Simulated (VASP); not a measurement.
# P (R-3m) in VASP: a series of runs

The runs below take P through single point, elastic constants, with RPBE, PBEsol, PBEsol+D4.

Program: VASP 6.6.1. These are calculated values, not measurements. Logs are shortened: lines on timing, memory, paths and dates and some standing lists are left out, and cuts for length are marked.

## Step 1: The cell of the first run

It takes space group R-3m (No. 166, trigonal). Conventional cell: a = 3.497 Å, b = 3.497 Å, c = 9.513 Å, α = 90.00°, β = 90.00°, γ = 120.00°. P (site symmetry 3m) has 6 P at 2.32 to 2.86 Å within 3.1 Å.

## Step 2: Single point, RPBE, non-collinear spin, zero start, spin-orbit coupling

POSCAR

```
P
1.0
    1.7484346925      1.0094592404      3.1708647352
   -1.7484346925      1.0094592404      3.1708647352
    0.0000000000     -2.0189184807      3.1708647352
P
2
Direct
    0.7729197500      0.7729197500      0.7729197500
    0.2270802500      0.2270802500      0.2270802500
```

INCAR.step1

```
SYSTEM = P
  PREC = Accurate
  ENCUT = 520
  EDIFF = 1E-6
  ISMEAR = 1
  SIGMA = 0.1
  LREAL = .FALSE.
  LASPH = .TRUE.
  NELM = 150
  ALGO = Normal
  ISIF = 2
  LWAVE = .FALSE.
  LCHARG = .TRUE.
  MAGMOM = 0 0 0 0 0 0
  LSORBIT = .TRUE.
  GGA_COMPAT = .FALSE.
  LORBMOM = .TRUE.
  GGA = RP
  NBANDS = 22
```

KPOINTS.step1

```
Automatic mesh
0
G
  9 9 9
  0 0 0
```

INCAR.step2

```
SYSTEM = P
  PREC = Accurate
  ENCUT = 520
  EDIFF = 1E-6
  ISMEAR = -5
  SIGMA = 0.1
  LREAL = .FALSE.
  LASPH = .TRUE.
  NELM = 150
  ALGO = Normal
  ISIF = 2
  LWAVE = .FALSE.
  LCHARG = .FALSE.
  MAGMOM = 0 0 0 0 0 0
  LORBIT = 10
  LSORBIT = .TRUE.
  GGA_COMPAT = .FALSE.
  LORBMOM = .TRUE.
  GGA = RP
  NEDOS = 1001
  ICHARG = 11
```

KPOINTS.step2

```
Automatic mesh
0
G
  14 14 14
  0 0 0
```

Potentials or basis: VASP PAW PBE potentials, release 64 (P).

The run is started by

```bash
$ cat potpaw_PBE.64/P/POTCAR > POTCAR
$ cp INCAR.step1 INCAR
$ cp KPOINTS.step1 KPOINTS
$ mpirun -np 1 vasp_ncl > vasp.out
$ cp INCAR.step2 INCAR
$ cp KPOINTS.step2 KPOINTS
$ mpirun -np 1 vasp_ncl > vasp.out
```

OUTCAR:

```text
SYSTEM = P
   PREC = Accurate
   ENCUT = 520
   EDIFF = 1E-6
   ISMEAR = -5
   LREAL = .FALSE.
   LASPH = .TRUE.
   NELM = 150
   ISIF = 2
   LORBIT = 10
   LSORBIT = .TRUE.
   GGA = RP
   ICHARG = 11

 ion  position               nearest neighbor table
   1  0.773  0.773  0.773-   2 2.32   2 2.32   2 2.32   2 2.86   2 2.86   2 2.86
   2  0.227  0.227  0.227-   1 2.32   1 2.32   1 2.32   1 2.86   1 2.86   1 2.86

  LATTYP: Found a trigonal (rhomboedric) cell.
 ALAT       =     3.7590444266
 COS(alpha) =     0.5673129383

  Lattice vectors:

 A1 = (   1.7484346925,   1.0094592404,   3.1708647352)
 A2 = (  -1.7484346925,   1.0094592404,   3.1708647352)
 A3 = (   0.0000000000,  -2.0189184807,   3.1708647352)

Analysis of symmetry for initial positions (statically):
=====================================================================
 Subroutine PRICEL returns:
 Original cell was already a primitive cell.

 Routine SETGRP: Setting up the symmetry group for a
 trigonal (rhombohedral) supercell.

 Subroutine GETGRP returns: Found 12 space group operations
 (whereof 12 operations were pure point group operations)
 out of a pool of 12 trial point group operations.

The static configuration has the point symmetry D_3d.

Analysis of symmetry for dynamics (positions and initial velocities):
=====================================================================
 Subroutine PRICEL returns:
 Original cell was already a primitive cell.

 Routine SETGRP: Setting up the symmetry group for a
 trigonal (rhombohedral) supercell.

 Subroutine GETGRP returns: Found 12 space group operations
 (whereof 12 operations were pure point group operations)
 out of a pool of 12 trial point group operations.

The dynamic configuration has the point symmetry D_3d.

Analysis of structural, dynamic, and magnetic symmetry:
=====================================================================
 Subroutine PRICEL returns:
 Original cell was already a primitive cell.

 Routine SETGRP: Setting up the symmetry group for a
 trigonal (rhombohedral) supercell.

 Subroutine GETGRP returns: Found 12 space group operations
 (whereof 12 operations were pure point group operations)
 out of a pool of 12 trial point group operations.

The overall configuration has the point symmetry D_3d.

 Subroutine INISYM returns: Found 12 space group operations
 (whereof 12 operations are pure point group operations),
 and found     1 'primitive' translations

[... 675 lines left out ...]
 -----------------------------------------------------------------------------------
      0.00000      0.00000      7.35247         0.000000      0.000000      0.069180
      0.00000      0.00000      2.16012         0.000000     -0.000000     -0.069180
 -----------------------------------------------------------------------------------
    total drift:                               -0.000000     -0.000000     -0.000000

  FREE ENERGIE OF THE ION-ELECTRON SYSTEM (eV)
  ---------------------------------------------------
  free  energy   TOTEN  =        -9.9192791752 eV

  energy  without entropy=       -9.9192791752  energy(sigma->0) =       -9.91927918

 orbital moment (x)

 # of ion     p       tot
 --------------------------------
  1         0.000   0.000
  2         0.000   0.000
 --------------------------------
            0.000   0.000

 orbital moment (y)

 # of ion     p       tot
 --------------------------------
  1         0.000   0.000
  2         0.000   0.000
 --------------------------------
            0.000   0.000

 orbital moment (z)

 # of ion     p       tot
 --------------------------------
  1         0.000   0.000
  2         0.000   0.000
 --------------------------------
            0.000   0.000

 Spin-Orbit-Coupling matrix elements

 Ion:    1  E_soc:     -0.0008974
 l=   1
     0.0000000    -0.0001500    -0.0001487
    -0.0001500     0.0000000    -0.0001500
    -0.0001487    -0.0001500     0.0000000
 l=   2
     0.0000000     0.0000000     0.0000000     0.0000000     0.0000000
     0.0000000     0.0000000     0.0000000     0.0000000     0.0000000
     0.0000000     0.0000000     0.0000000     0.0000000     0.0000000
     0.0000000     0.0000000     0.0000000     0.0000000     0.0000000
     0.0000000     0.0000000     0.0000000     0.0000000     0.0000000
 l=   3
     0.0000000     0.0000000     0.0000000     0.0000000     0.0000000     0.0000000     0.0000000
     0.0000000     0.0000000     0.0000000     0.0000000     0.0000000     0.0000000     0.0000000
     0.0000000     0.0000000     0.0000000     0.0000000     0.0000000     0.0000000     0.0000000
     0.0000000     0.0000000     0.0000000     0.0000000     0.0000000     0.0000000     0.0000000
     0.0000000     0.0000000     0.0000000     0.0000000     0.0000000     0.0000000     0.0000000
     0.0000000     0.0000000     0.0000000     0.0000000     0.0000000     0.0000000     0.0000000
     0.0000000     0.0000000     0.0000000     0.0000000     0.0000000     0.0000000     0.0000000

 Ion:    2  E_soc:     -0.0008974
 l=   1
     0.0000000    -0.0001500    -0.0001487
    -0.0001500     0.0000000    -0.0001500
    -0.0001487    -0.0001500     0.0000000
 l=   2
     0.0000000     0.0000000     0.0000000     0.0000000     0.0000000
     0.0000000     0.0000000     0.0000000     0.0000000     0.0000000
     0.0000000     0.0000000     0.0000000     0.0000000     0.0000000
     0.0000000     0.0000000     0.0000000     0.0000000     0.0000000
     0.0000000     0.0000000     0.0000000     0.0000000     0.0000000
 l=   3
     0.0000000     0.0000000     0.0000000     0.0000000     0.0000000     0.0000000     0.0000000
     0.0000000     0.0000000     0.0000000     0.0000000     0.0000000     0.0000000     0.0000000
     0.0000000     0.0000000     0.0000000     0.0000000     0.0000000     0.0000000     0.0000000
     0.0000000     0.0000000     0.0000000     0.0000000     0.0000000     0.0000000     0.0000000
     0.0000000     0.0000000     0.0000000     0.0000000     0.0000000     0.0000000     0.0000000
     0.0000000     0.0000000     0.0000000     0.0000000     0.0000000     0.0000000     0.0000000
     0.0000000     0.0000000     0.0000000     0.0000000     0.0000000     0.0000000     0.0000000

 total charge

# of ion       s       p       d       tot
------------------------------------------
    1        1.097   1.315   0.000   2.412
    2        1.097   1.315   0.000   2.412
--------------------------------------------------
tot          2.194   2.629   0.000   4.823

 magnetization (x)

# of ion       s       p       d       tot
------------------------------------------
    1       -0.000   0.000   0.000  -0.000
    2       -0.000   0.000   0.000  -0.000
--------------------------------------------------
tot         -0.000   0.000   0.000  -0.000

 magnetization (y)

# of ion       s       p       d       tot
------------------------------------------
    1        0.000   0.000   0.000   0.000
    2        0.000   0.000   0.000   0.000
--------------------------------------------------
tot          0.000   0.000   0.000   0.000

 magnetization (z)

# of ion       s       p       d       tot
------------------------------------------
    1        0.000   0.000   0.000   0.000
    2        0.000   0.000   0.000   0.000
--------------------------------------------------
tot          0.000   0.000   0.000   0.000
```

OSZICAR.step1:

```text
N       E                     dE             d eps       ncg     rms          rms(c)
DAV:   1     0.267821243928E+02    0.26782E+02   -0.41401E+03  3740   0.785E+02
DAV:   2    -0.825080469744E+01   -0.35033E+02   -0.33230E+02  4828   0.138E+02
DAV:   3    -0.992213008998E+01   -0.16713E+01   -0.16550E+01  4878   0.271E+01
DAV:   4    -0.993688746065E+01   -0.14757E-01   -0.14729E-01  4506   0.307E+00
DAV:   5    -0.993705151141E+01   -0.16405E-03   -0.16404E-03  4698   0.312E-01    0.735E+00
DAV:   6    -0.992943230634E+01    0.76192E-02   -0.34173E-03  4470   0.479E-01    0.437E+00
DAV:   7    -0.992641016687E+01    0.30221E-02   -0.10761E-02  4238   0.834E-01    0.221E-01
DAV:   8    -0.992665767885E+01   -0.24751E-03   -0.67920E-04  4634   0.183E-01    0.120E-01
DAV:   9    -0.992690424030E+01   -0.24656E-03   -0.24295E-04  4174   0.114E-01    0.398E-02
DAV:  10    -0.992696005327E+01   -0.55813E-04   -0.63153E-05  4370   0.581E-02    0.235E-02
DAV:  11    -0.992697010346E+01   -0.10050E-04   -0.17400E-05  4088   0.304E-02    0.112E-02
DAV:  12    -0.992697068864E+01   -0.58519E-06   -0.41130E-07  3288   0.469E-03
   1 F= -.99269707E+01 E0= -.99269774E+01  d E =0.200902E-04  mag=     0.0000     0.0000    -0.0000
```

Wall time 6.5 min (1 thread of Intel Xeon 8259CL, shared host); peak memory 0.39 GiB.

What came out:

- Net moment: 0.00 μB per cell
- Valence electrons inside the program's atomic spheres: P 2.41

Moments on the atoms (μB; x, y, z):
```
P   0.00 0.00 0.00
P   0.00 0.00 0.00
```

Caveat: the PAW data sets were made with another functional, which shifts forces and pressure a little.

## Step 3: Elastic constants, PBEsol

This run uses another cell than the first one, of 16.14 Å³/atom.

INCAR

```
ALGO = Normal
EDIFF = 1E-8
ENCUT = 600
GGA = PS
IBRION = 6
ISIF = 3
ISMEAR = -1
LASPH = True
LCHARG = False
LREAL = False
LWAVE = False
NBANDS = 12
NELM = 100
NFREE = 2
NSW = 1
POTIM = 0.015
PREC = Accurate
SIGMA = 0.05
```

KPOINTS

```
k-points
0
Gamma
  8 8 8
```

POSCAR

```
P
1.0
    1.7257251780      0.9963478961      3.1296800121
   -1.7257251780      0.9963478961      3.1296800121
    0.0000000000     -1.9926957921      3.1296800121
P
2
Direct
    0.7729197500      0.7729197500      0.7729197500
    0.2270802500      0.2270802500      0.2270802500
```

Potentials or basis: VASP PAW PBE potentials, release 64 (P).

The run is started by

```bash
$ cat potpaw_PBE.64/P/POTCAR > POTCAR
$ mpirun -np 1 vasp_std > vasp.out
```

Wall time 6.9 min (1 thread of Intel Xeon 6975P-C (Granite Rapids), shared host); peak memory 0.33 GiB.

Results (log left out):

```
Voigt bulk modulus            : 49 GPa
Highest phonon frequency at Γ : 352 cm⁻¹
```

Phonon frequencies in cm⁻¹ (negative: imaginary):
```
              q point        frequencies
(0.000, 0.000, 0.000)  0 0 0 298 298 352
```

Elastic tensor in Voigt notation (GPa, in the Cartesian axes of the cell as first typed):
```
112  22  31 -29   0   0
 22 112  31  29   0   0
 31  31  47   0   0   0
-29  29   0  65   0   0
  0   0   0   0  65 -29
  0   0   0   0 -29  45
```

Clamped-ion elastic tensor (GPa):
```
151  60  61 -30   0   0
 60 151  61  30   0   0
 61  61  70   0   0   0
-30  30   0  86   0   0
  0   0   0   0  86 -30
  0   0   0   0 -30  45
```

On the elastic constants: the pressures along x, y and z are −1.2, −1.2 and −2.2 GPa, from OUTCAR's first "in kB" line. With IBRION = 6, VASP's tables follow a convention in which the nine constants of the upper-left block (C11, C12, …, C33) lack the cell's pressure, while stability, moduli and sound speeds follow from the slopes of stress against strain, which include it. So each of those nine had the mean of the pressures along its two axes added, and the others, such as C44, are unchanged. For a stress that isn't hydrostatic this is approximate, and the constants may still be off by about 0.98 GPa. That makes C11 112 GPa in place of 113, and the Voigt bulk modulus 49 GPa in place of 50.

Caveat: the cell is under stress, which shifts elastic constants; the PAW data sets were made with another functional, which shifts forces and pressure a little.

## Step 4: Elastic constants, PBEsol+D4, collinear spin

This run uses another cell than the first one, of 16.14 Å³/atom.

INCAR

```
  ALGO = Normal
  EDIFF = 1E-8
  ENCUT = 600
  GGA = PS
  IBRION = 6
  ISIF = 3
  ISMEAR = -1
  ISPIN = 2
  IVDW = 13
  LASPH = T
  LCHARG = F
  LORBIT = 11
  LREAL = F
  LWAVE = F
  MAGMOM = 0.5 0.5
  NBANDS = 16
  NELM = 150
  NFREE = 2
  NSW = 1
  POTIM = 0.015
  PREC = Accurate
  SIGMA = 0.01
```

KPOINTS

```
k-points
0
Gamma
  7 7 7
```

POSCAR is that of step 3.

The run is started by

```bash
$ cat potpaw_PBE.64/P/POTCAR > POTCAR
$ mpirun -np 1 vasp_std > vasp.out
```

Run time: 25 min. Hardware: 1 thread of Intel Xeon Platinum 8259CL at 2.50GHz (Skylake/Cascade Lake), shared host; peak memory 0.41 GiB.

The run converged. Its results:

- Net moment: 0.00 μB per cell
- Valence electrons inside the program's atomic spheres: P 2.41
- Voigt bulk modulus: 35 GPa
- Highest phonon frequency at Γ: 392 cm⁻¹
- Dispersion energy per atom: -0.258 eV

Phonon frequencies in cm⁻¹ (negative: imaginary):
```tsv
q point	frequencies
(0.000, 0.000, 0.000)	0 0 0 210 210 392
```

Elastic tensor in Voigt notation (GPa, in the Cartesian axes of the cell as first typed):
```
 81  66 -10 -31   0   0
 66  81 -10  31   0   0
-10 -10  55   0   0   0
-31  31   0  76   0   0
  0   0   0   0  76 -31
  0   0   0   0 -31   7
```

Clamped-ion elastic tensor (GPa):
```
147  60  35 -12   0   0
 60 147  35  12   0   0
 35  35 122   0   0   0
-12  12   0  86   0   0
  0   0   0   0  86 -12
  0   0   0   0 -12  44
```

On the elastic constants: here the pressures along x, y and z are −3.7, −3.7 and −5.6 GPa, so each of the nine constants of the upper-left block (C11, C12, …, C33) had the mean of the pressures along its two axes added. For a stress that isn't hydrostatic this is approximate, and the constants may still be off by about 1.9 GPa. That makes C11 81 GPa in place of 85, and the Voigt bulk modulus 35 GPa in place of 39.

Caveat: the cell is under stress, which shifts elastic constants; the elastic tensor has a negative eigenvalue, so either the cell is unstable as it stands or the mesh is too thin; the PAW data sets were made with another functional, which shifts forces and pressure a little.

## Step 5: Summary

```tsv
task	level	spin	cell	k mesh	cutoff (eV)	smearing	k mesh for the DOS	occupations for the DOS	ions in elastic constants	moment (μB)
single point	RPBE	non-collinear, zero start, SOC	a = 3.759 Å, angles 55.4°, 2 atoms	9 × 9 × 9	520	methfessel-paxton 0.1 eV	14 × 14 × 14	tetrahedron	-	0.00
elastic constants	PBEsol	off	a = 3.710 Å, angles 55.4°, 2 atoms	8 × 8 × 8	600	fermi-dirac 0.05 eV	-	-	relaxed	-
elastic constants	PBEsol+D4	collinear	a = 3.710 Å, angles 55.4°, 2 atoms	7 × 7 × 7	600	fermi-dirac 0.01 eV	-	-	relaxed	0.00
```

Alike in all rows: potentials or basis VASP PAW PBE potentials, release 64 (P).

Caveats: the PAW data sets were made with another functional, which shifts forces and pressure a little; the cell is under stress, which shifts elastic constants (at least some runs); the elastic tensor has a negative eigenvalue, so either the cell is unstable as it stands or the mesh is too thin (at least some runs).

Total energies depend on the potentials used, so only differences within one code and one set of settings carry meaning.
